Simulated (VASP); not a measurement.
Runs of VASP 6.6.1 on InSb. The structure is that of space group F-43m (No. 216), or close to it. The cells are those of the table. 

```tsv
cell	gap on the mesh (eV)	pressure (GPa)
a = 4.512 Å, angles 60.0°, 2 atoms	none	3.2
a = 4.718 Å, angles 60.0°, 2 atoms	none	-2.5
a = 4.478, b = 4.478, c = 4.512 Å, angles 59.7, 59.7, 60.5°, 2 atoms	(a)	4.1
a = 4.547, b = 4.547, c = 4.581 Å, angles 59.8, 59.8, 60.5°, 2 atoms	0.07	1.6
a = 4.513, b = 4.513, c = 4.443 Å, angles 60.5, 60.5, 59.0°, 2 atoms	(b)	4.1
a = 4.443 Å, angles 60.0°, 2 atoms	(c)	6.2
a = 4.547, b = 4.547, c = 4.512 Å, angles 60.3, 60.3, 59.5°, 2 atoms	none	2.4
a = 4.581, b = 4.581, c = 4.512 Å, angles 60.5, 60.5, 59.0°, 2 atoms	none	1.6
a = 4.548, b = 4.548, c = 4.443 Å, angles 60.8, 60.8, 58.5°, 2 atoms	none	3.2
a = 4.649 Å, angles 60.0°, 2 atoms	none	-1.0
```

Alike in all rows: task single point; level PBEsol; potentials or basis VASP PAW PBE potentials, release 64 (In_d, Sb); no spin polarisation; k mesh 12 × 12 × 12; cutoff (eV) 520; smearing gaussian 0.15 eV.

Problem. Fill in the values left out.

Solution. (a) 0.04; (b) 0.03; (c) 0.28.

Caveats: semilocal functionals underestimate gaps, and a narrow one can read as zero; the PAW data sets were made with another functional, which shifts forces and pressure a little; spin-orbit coupling is left out, which moves the levels of the heavy elements; the cell stands under pressure (at least some runs); the smearing spreads over this small gap (at least some runs).

A k mesh can miss the band edges, and the runs leave out spin-orbit coupling on In, Sb.

A gap of «none» marks levels without a gap at the run's occupations.

Time and hardware: 10 timed runs behind this (PBEsol single point; inputs of 2 atoms) took 81 s to 3.9 min of wall time each (median 3.1 min), on one MPI rank of Intel Xeon Platinum 8375C (Ice Lake). Launch command: `mpirun -np 1 vasp_std > vasp.out`. The hosts were shared, so the times are rough.
